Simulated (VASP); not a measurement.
# Al3H2 (C2/m) in VASP: notebook

Runs on Al3H2. Level: PBE. Tasks: single point, relaxation of cell and atoms.

All numbers are computed with VASP 6.6.1; they aren't measurements. Logs are shortened: lines on timing, memory, paths and dates and some standing lists are left out, and cuts for length are marked.

## Step 1: The cell of the first run

The structure is monoclinic, space group C2/m (No. 12). The conventional cell has a = 8.575 Å, b = 4.061 Å, c = 4.005 Å, α = 90.00°, β = 106.75°, γ = 90.00°. Al (site symmetry m) has 2 H at 1.74 Å within 2.3 Å. Within 3.6 Å of Al (site symmetry 2/m) lie 8 H at 2.68 to 3.48 Å and 10 Al at 2.80 to 3.51 Å. Within 2.3 Å of H (site symmetry -1) lie 2 Al at 1.74 Å and 2 H at 2.03 Å.

The cell was generated, and may not be a known phase.

## Step 2: Single point, PBE

The input, INCAR:

```
SYSTEM = Al3H2
  PREC = Accurate
  ENCUT = 500
  EDIFF = 1E-6
  ISMEAR = 0
  SIGMA = 0.2
  LREAL = .False.
  LASPH = .True.
  NELM = 120
  ALGO = Normal
  ISIF = 2
  LWAVE = .False.
  LCHARG = .False.
  GGA = PE
  NBANDS = 14
  GGA_COMPAT = .False.
```

The input, KPOINTS:

```
Automatic mesh
0
Gamma
  5 5 4
  0 0 0
```

The input, POSCAR:

```
Al3H2
1.0
    4.1218733766     -2.0304575000      1.1799002180
    4.1218733766      2.0304575000      1.1799002180
    0.0541141593      0.0000000000      4.0042724186
Al H
3 2
Direct
    0.8439835719      0.8439835719      0.2368880441
    0.1560164281      0.1560164281      0.7631119559
    0.5000000000      0.5000000000      0.5000000000
    0.0000000000      0.5000000000      0.0000000000
    0.5000000000      0.0000000000      0.0000000000
```

Potentials or basis: VASP PAW PBE potentials, release 64 (Al, H).

The run is started by

```sh
> cat potpaw_PBE.64/Al/POTCAR potpaw_PBE.64/H/POTCAR > POTCAR
> mpirun -np 1 vasp_std > vasp.out
```

OUTCAR:

```text
SYSTEM = Al3H2
   PREC = Accurate
   ENCUT = 500
   EDIFF = 1E-6
   ISMEAR = 0
   LREAL = .False.
   LASPH = .True.
   NELM = 120
   ISIF = 2
   GGA = PE

 ion  position               nearest neighbor table
   1  0.844  0.844  0.237-   4 1.74   5 1.74   2 2.80   3 2.80   3 2.80   3 2.83   2 3.03   2 3.03

   2  0.156  0.156  0.763-   4 1.74   5 1.74   1 2.80   3 2.80   3 2.80   3 2.83   1 3.03   1 3.03

   3  0.500  0.500  0.500-   2 2.80   2 2.80   1 2.80   1 2.80   1 2.83   2 2.83
   4  0.000  0.500  0.000-   1 1.74   2 1.74
   5  0.500  0.000  0.000-   1 1.74   2 1.74

  LATTYP: Found a base centered monoclinic cell.
 ALAT       =     8.5748480236
 B/A-ratio  =     0.4735844867
 C/A-ratio  =     0.4670214613
 COS(beta)  =    -0.2881662349

  Lattice vectors:

 A1 = (  -4.1218733766,   2.0304575000,  -1.1799002180)
 A2 = (  -4.1218733766,  -2.0304575000,  -1.1799002180)
 A3 = (   0.0541141593,   0.0000000000,   4.0042724186)

Analysis of symmetry for initial positions (statically):
=====================================================================
 Subroutine PRICEL returns:
 Original cell was already a primitive cell.

 Routine SETGRP: Setting up the symmetry group for a
 base centered monoclinic supercell.

 Subroutine GETGRP returns: Found  4 space group operations
 (whereof  4 operations were pure point group operations)
 out of a pool of  4 trial point group operations.

The static configuration has the point symmetry C_2h.

Analysis of symmetry for dynamics (positions and initial velocities):
=====================================================================
 Subroutine PRICEL returns:
 Original cell was already a primitive cell.

 Routine SETGRP: Setting up the symmetry group for a
 base centered monoclinic supercell.

 Subroutine GETGRP returns: Found  4 space group operations
 (whereof  4 operations were pure point group operations)
 out of a pool of  4 trial point group operations.

The dynamic configuration has the point symmetry C_2h.

 Subroutine INISYM returns: Found  4 space group operations
 (whereof  4 operations are pure point group operations),
 and found     1 'primitive' translations

----------------------------------------------------------------------------------------

                                     Primitive cell

  volume of cell :      66.7665

[... 106 lines left out ...]
   NUPDOWN=      -1.0000    fix difference up-down
   EMIN   =  10.00;   EMAX   =-10.00  energy-range for DOS
   EFERMI =   0.00;   METHOD = LEGACY
   ISMEAR =     0;   SIGMA  =   0.20  broadening in eV -4-tet -1-fermi 0-gaus
   EFERMI_NEDOS =   21; number of points for ismear=-14 and -15
   IALGO  =     38    algorithm
   IMIX   =      4    mixing-type and parameters
     AMIX     =   0.40;   BMIX     =  1.00
     AMIX_MAG =   1.60;   BMIX_MAG =  1.00
  volume/ion in A,a.u.               =      13.35        90.11
  Fermi-wavevector in a.u.,A,eV,Ry     =   0.897469  1.695970 10.958820  0.805451
  Thomas-Fermi vector in A             =   2.020057
   LORBIT       =      0    0 simple, 1 ext, 2 COOP (PROOUT), +10 PAW based schemes
   GGA     = PE    functional components
   LHFCALC =     F    Hartree Fock is set to
   AEXX    =    0.0000 exact exchange contribution
   IVDW    =     0    specifies the selected vdW correction
   LEPSILON=     F    determine dielectric tensor
   LRPA    =     F    only Hartree local field effects (RPA)
 non-spin polarized calculation
 Gauss-broadening in eV      SIGMA  =   0.20
  energy-cutoff  :      500.00
  volume of cell :       66.77
 maximum number of plane-waves:      1725
   NGX = 17   NGY = 17   NGZ = 15

 number of electron      11.0000002 magnetization

 Free energy of the ion-electron system (eV)
  ---------------------------------------------------
  ext. energy  EPLUGINS =         0.00000000
  ---------------------------------------------------
  free energy    TOTEN  =       -16.44585073 eV

  energy without entropy =      -16.42340999  energy(sigma->0) =      -16.43463036

 E-fermi :   5.4875     XC(G=0):  -9.4546

 val. band max:        5.4589378268   @ k =  -0.4000  -0.4000   0.2500
 cond. band min:       5.5315850729   @ k =  -0.2000   0.2000   0.5000
 fundamental gap:      0.0726472460
 Fermi energy:         5.4875273227

 k-point     1 :       0.0000    0.0000    0.0000
  band No.  band energies     occupation
      1      -5.1373      2.00000
      2       1.6051      2.00000
      3       2.6153      2.00000
      4       4.2631      2.00000
      5       4.6026      2.00000
      6       5.3505      1.66739
      7       6.0204      0.00016
      8       7.1949      0.00000
      9       7.5078      0.00000
     10       9.5149      0.00000
     11       9.5413      0.00000
     12      10.0272      0.00000
     13      12.8276      0.00000
     14      13.4376      0.00000
[... 377 lines left out ...]
      1      -4.0737      2.00000
      2      -0.5334      2.00000
      3       0.7230      2.00000
      4       2.5214      2.00000
      5       5.9933      0.00035
      6       7.0270      0.00000
      7       7.6053      0.00000
      8       8.8232      0.00000
      9       9.5423      0.00000
     10       9.9059      0.00000
     11      10.3422      0.00000
     12      10.9447      0.00000
     13      11.6938      0.00000
     14      11.9655      0.00000

 [... further k-points ...]

------------------------ aborting loop because EDIFF is reached ----------------------------------------

  FORCE on cell =-STRESS in cart. coord.  units (eV):
  Direction    XX          YY          ZZ          XY          YZ          ZX
  --------------------------------------------------------------------------------------
  -------------------------------------------------------------------------------------
  Total       -0.1828982     -0.0058957     -0.1639804      0.0000000      0.0000000      0.0208453
  in kB       -4.3889556     -0.1414777     -3.9349913      0.0000000      0.0000000      0.5002187
  external PRESSURE =      -2.8218082 kB  Pullay stress =       0.0000000 kB

 VOLUME and BASIS-vectors are now :
 -----------------------------------------------------------------------------
  energy-cutoff  :      500.00
  volume of cell :       66.77
      direct lattice vectors                 reciprocal lattice vectors
     4.121873377 -2.030457500  1.179900218     0.121775148 -0.246249922 -0.001645682
     4.121873377  2.030457500  1.179900218     0.121775148  0.246249922 -0.001645682
     0.054114159  0.000000000  4.004272419    -0.071764610  0.000000000  0.250703093

 POSITION                                       TOTAL-FORCE (eV/Angst)
 -----------------------------------------------------------------------------------
      6.97041      0.00000      2.94020        -0.019833      0.000000      0.012505
      1.32746      0.00000      3.42388         0.019833      0.000000     -0.012505
      4.14893      0.00000      3.18204         0.000000     -0.000000      0.000000
      2.06094      1.01523      0.58995         0.000000      0.000000      0.000000
      2.06094     -1.01523      0.58995         0.000000      0.000000      0.000000
 -----------------------------------------------------------------------------------
    total drift:                                0.000000     -0.000000      0.000000

  FREE ENERGIE OF THE ION-ELECTRON SYSTEM (eV)
  ---------------------------------------------------
  free  energy   TOTEN  =       -16.4458507283 eV

  energy  without entropy=      -16.4234099948  energy(sigma->0) =      -16.43463036
```

OSZICAR:

```text
N       E                     dE             d eps       ncg     rms          rms(c)
DAV:   1     0.326518388108E+01    0.32652E+01   -0.36600E+03   924   0.577E+02
DAV:   2    -0.162466471723E+02   -0.19512E+02   -0.18056E+02  1176   0.823E+01
DAV:   3    -0.171409877436E+02   -0.89434E+00   -0.88988E+00  1218   0.161E+01
DAV:   4    -0.171483429162E+02   -0.73552E-02   -0.73545E-02  1116   0.173E+00
DAV:   5    -0.171484836822E+02   -0.14077E-03   -0.14077E-03  1206   0.246E-01    0.481E+00
DAV:   6    -0.165635830504E+02    0.58490E+00   -0.64180E-01  1110   0.379E+00    0.239E+00
DAV:   7    -0.164462936231E+02    0.11729E+00   -0.77026E-01  1164   0.418E+00    0.519E-01
DAV:   8    -0.164500081048E+02   -0.37145E-02   -0.12756E-01  1056   0.178E+00    0.377E-01
DAV:   9    -0.164458293952E+02    0.41787E-02   -0.22528E-02  1050   0.713E-01    0.115E-01
DAV:  10    -0.164458485479E+02   -0.19153E-04   -0.21375E-03  1098   0.255E-01    0.531E-02
DAV:  11    -0.164458596298E+02   -0.11082E-04   -0.42226E-04  1134   0.989E-02    0.204E-02
DAV:  12    -0.164458498255E+02    0.98043E-05   -0.83475E-05  1092   0.461E-02    0.551E-03
DAV:  13    -0.164458507283E+02   -0.90278E-06   -0.68921E-06  1080   0.136E-02
   1 F= -.16445851E+02 E0= -.16434630E+02  d E =-.224407E-01
```

stdout:

```text
POSCAR found type information on POSCAR AlH
 POSCAR found :  2 types and       5 ions
 scaLAPACK will be used
 LDA part: xc-table for (Slater+PW92), standard interpolation
 POSCAR, INCAR and KPOINTS ok, starting setup
 FFT: planning ... GRIDC
 FFT: planning ... GRID_SOFT
 FFT: planning ... GRID
 WAVECAR not read
 entering main loop
```

It took 34 s on 1 thread of Intel Xeon (Emerald Rapids), shared host; peak memory 0.19 GiB.

What came out:

```yaml
Free_energy: -16.4459 eV
Pressure: -0.3 GPa
Largest_force: 0.023 eV/Å
Band_gap_on_the_k_mesh: zero (an odd number of electrons rules out a gap without spin polarisation)
```

Forces in eV/Å, atoms in the order of the input:
```
Al  -0.020  0.000  0.013
Al   0.020  0.000 -0.013
Al   0.000  0.000  0.000
H    0.000  0.000  0.000
H    0.000  0.000  0.000
```

Stress tensor (GPa, compression positive):
```
-0.44  0.00  0.05
 0.00 -0.01  0.00
 0.05  0.00 -0.39
```

Levels at points of the mesh, in eV from the Fermi level:
```
           k point  band 1  band 2  band 3  band 4  band 5  band 6  band 7  band 8  band 9  band 10
(0.00, 0.00, 0.00)  -10.62   -3.88   -2.87   -1.22   -0.88   -0.14    0.53    1.71    2.02     4.03
(0.00, 0.00, 0.50)   -8.86   -7.55   -2.98   -2.31   -0.77    1.22    2.12    2.35    2.75     3.62
```

Caveat: the k points lie up to 0.41 Å⁻¹ apart, too coarse for converged energies and pressures of a metal.

## Step 3: Relaxation of cell and atoms, PBE

This run uses another cell than the first one, of 12.03 Å³/atom.

The input, INCAR:

```
ALGO = Normal
EDIFF = 1E-7
EDIFFG = -0.08
ENCUT = 500
GGA = PE
GGA_COMPAT = F
IBRION = 2
ISIF = 3
ISMEAR = 0
LASPH = T
LCHARG = F
LREAL = F
LWAVE = F
NELM = 120
NELMIN = 4
NSW = 36
PREC = Accurate
SIGMA = 0.2
```

The input, KPOINTS:

```
k-points
0
Gamma
  5 5 4
```

The input, POSCAR:

```
Al3H2
1.0
    3.6476879100     -1.8154963200      0.0000000000
    3.6476879100      1.8154963200      0.0000000000
   -1.2524501200      0.0000000000      4.5426149500
Al H
3 2
Direct
    0.8832099900      0.8832099900      0.1498488100
    0.1167900100      0.1167900100      0.8501511900
    0.5000000000      0.5000000000      0.5000000000
    0.0000000000      0.5000000000      0.0000000000
    0.5000000000      0.0000000000      0.0000000000
```

Potentials or basis: VASP PAW PBE potentials, release 64 (Al, H).

The run is started by

```sh
> cat potpaw_PBE.64/Al/POTCAR potpaw_PBE.64/H/POTCAR > POTCAR
> mpirun -np 1 vasp_std > vasp.out
```

It took 2.6 min on 1 thread of Intel Xeon 8481C, shared host; peak memory 0.18 GiB.

Results (log left out):

```
Free energy                           : -15.6762 eV
Relaxed volume                        : 16.68 Å³/atom
Relaxed cell                          : a = 4.664 Å, b = 4.664 Å, c = 4.752 Å, α = 98.51°, β = 98.51°, γ = 54.94°
Space group after relaxing (to 0.1 Å) : C2/m (No. 12)
Energy gained by relaxing             : 654.1 meV/atom
Ionic steps                           : 11
Pressure after relaxing               : -0.1 GPa
Largest force after relaxing          : 0.060 eV/Å
Band gap on the k mesh                : zero (an odd number of electrons rules out a gap without spin polarisation)
```

Forces in eV/Å, atoms in the order of the input:
```
Al  -0.053  0.000  0.028
Al   0.053  0.000 -0.028
Al   0.000  0.000  0.000
H    0.000  0.000  0.000
H    0.000  0.000  0.000
```

Stress tensor (GPa, compression positive):
```
 0.17  0.00  0.14
 0.00 -0.37  0.00
 0.14  0.00 -0.08
```

Step by step:
```csv
step,energy change (eV),largest force (eV/Å),pressure (GPa),volume (Å³)
1,0.0000,5.1354,38.37,60.17
2,-2.8254,1.6688,-2.68,88.26
3,-3.0846,1.1182,3.02,79.13
4,-3.0845,1.1670,2.55,79.69
5,-3.2109,0.4398,0.10,83.25
6,-3.2205,0.3091,-0.65,84.66
7,-3.2367,0.1353,-0.24,84.05
8,-3.2448,0.1266,0.32,83.27
9,-3.2570,0.0894,0.14,83.35
10,-3.2628,0.1855,-0.03,83.43
11,-3.2705,0.0602,-0.09,83.41
```

Final structure:
```yaml
crystal:
  lattice:
    - [4.12995, -2.15134, 0.25585]
    - [4.12995, 2.15134, 0.25585]
    - [-1.08047, 0.00000, 4.62725]
  atoms:
    - { symbol: Al, position: [0.89454, 0.89454, 0.17374] }
    - { symbol: Al, position: [0.10546, 0.10546, 0.82626] }
    - { symbol: Al, position: [0.50000, 0.50000, 0.50000] }
    - { symbol: H, position: [0.00000, 0.50000, 0.00000] }
    - { symbol: H, position: [0.50000, 0.00000, 0.00000] }
```

Levels at points of the mesh, in eV from the Fermi level:
```
           k point  band 1  band 2  band 3  band 4  band 5  band 6  band 7  band 8  band 9
(0.00, 0.00, 0.00)   -9.38   -4.52   -2.77   -2.26   -0.52   -0.14    1.32    2.37    2.63
(0.00, 0.00, 0.50)   -8.58   -6.82   -2.77   -1.60    1.15    1.47    1.88    2.24    2.60
```

Caveat: the k points lie up to 0.34 Å⁻¹ apart in the final cell, too coarse for converged energies and pressures of a metal; the volume moved by over 15 % at a fixed basis, so the end points are rough; the relaxation stopped at a loose force limit of 0.08 eV/Å, so its end isn't a converged minimum.

The gap in the log of VASP goes by the Fermi energy; the results here count the filled bands.